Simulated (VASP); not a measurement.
A run of VASP 6.6.1:

The input INCAR:

```
SYSTEM = W3C
PREC = Accurate
ENCUT = 520
EDIFF = 1E-7
ISMEAR = 0
SIGMA = 0.1
LREAL = .FALSE.
LASPH = .TRUE.
NELM = 80
ALGO = Normal
ISIF = 2
LWAVE = .FALSE.
LCHARG = .FALSE.
LDIPOL = .TRUE.
IDIPOL = 3
DIPOL = 0.5 0.5 0.349
GGA = PS
NBANDS = 31
```

The input KPOINTS:

```
Automatic mesh
0
G
  10 10 1
  0 0 0
```

POSCAR

```
W3C
1.0
    2.7317561349      0.0000000000      0.0000000000
   -0.9105853783      2.5755243833      0.0000000000
    0.0000000000      0.0000000000     21.3158546942
W C
3 1
Direct
    0.5000000000      0.5000000000      0.1876537468
    0.0000000000      0.0000000000      0.2888907691
    0.5000000000      0.5000000000      0.3901253228
    0.6666666667      0.6666666667      0.5275816924
```

Potentials or basis: VASP PAW PBE potentials, release 64 (W_sv, C).

The run is started by

```sh
$ cat potpaw_PBE.64/W_sv/POTCAR potpaw_PBE.64/C/POTCAR > POTCAR
$ mpirun -np 1 vasp_std > vasp.out
```

Hardware: 1 thread of Intel Xeon 8259CL (shared host).

Task: Estimate the wall time of this run.

Result: Run time: 7.2 min on 1 thread of Intel Xeon 8259CL, with other jobs on the host, peak memory 0.31 GiB. Counts: scf iterations 34, k points 31.
